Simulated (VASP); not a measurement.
Write the native input for VASP 6.6.1 that does the following.

```
Task                   : single point
Functional             : PBE
Potentials or basis    : VASP PAW PBE potentials, release 64 (Te, Mo_sv)
Cutoff                 : 520 eV
k mesh                 : 14 × 14 × 3
Occupations            : fermi-dirac, width 0.02 eV
Spin                   : no spin polarisation
Dipole correction      : no
Further INCAR settings : ALGO = Normal; EDIFF = 1e-07; NBANDS = 35
```

The structure of Te2Mo lies in POSCAR:

```
Te2Mo
1.0
    3.5415000168      0.0000000000      0.0000000000
   -1.7707500084      3.0670289820      0.0000000000
    0.0000000000      0.0000000000     14.0661430943
Te Mo
4 2
Direct
    0.3333333333      0.6666666667      0.6214822664
    0.6666666667      0.3333333333      0.1214822664
    0.3333333333      0.6666666667      0.8785177336
    0.6666666667      0.3333333333      0.3785177336
    0.3333333333      0.6666666667      0.2500000000
    0.6666666667      0.3333333333      0.7500000000
```

The input as run:

INCAR

```
PREC     = Accurate       # precision mode
ENCUT    = 520            # plane-wave cutoff, eV
EDIFF    = 1E-7           # SCF threshold, eV
ISMEAR   = -1             # smearing method
SIGMA    = 0.02           # smearing width, eV
LREAL    = F              # projectors in reciprocal space
LASPH    = T              # aspherical terms in the spheres
NELM     = 60             # most SCF steps
ALGO     = Normal         # electronic algorithm
ISIF     = 2              # what is computed and relaxed
LWAVE    = F              # write WAVECAR
LCHARG   = T              # write CHGCAR
GGA      = PE             # functional
LELF     = T              # ELF
LVHAR    = T            
NBANDS   = 35             # bands
```

KPOINTS

```
Automatic mesh
0
Gamma
  14 14 3
```

Potentials or basis: VASP PAW PBE potentials, release 64 (Te, Mo_sv).

Launch:

```sh
$ cat potpaw_PBE.64/Te/POTCAR potpaw_PBE.64/Mo_sv/POTCAR > POTCAR
$ mpirun -np 1 vasp_std > vasp.out
```

It gave:

```
Pressure               : 1.3 GPa
Largest force          : 0.014 eV/Å
Band gap on the k mesh : 0.75 eV (least direct gap 1.07 eV)
```

Caveat: spin-orbit coupling is left out, which moves the levels of the heavy elements; this functional lacks dispersion, which binds layers or chains, so the pressure and a relaxed spacing across them are unreliable.

Run time: 3 min on 1 thread of AMD EPYC 9R45 96-Core Processor (Zen 5) (shared host), peak memory 0.38 GiB.
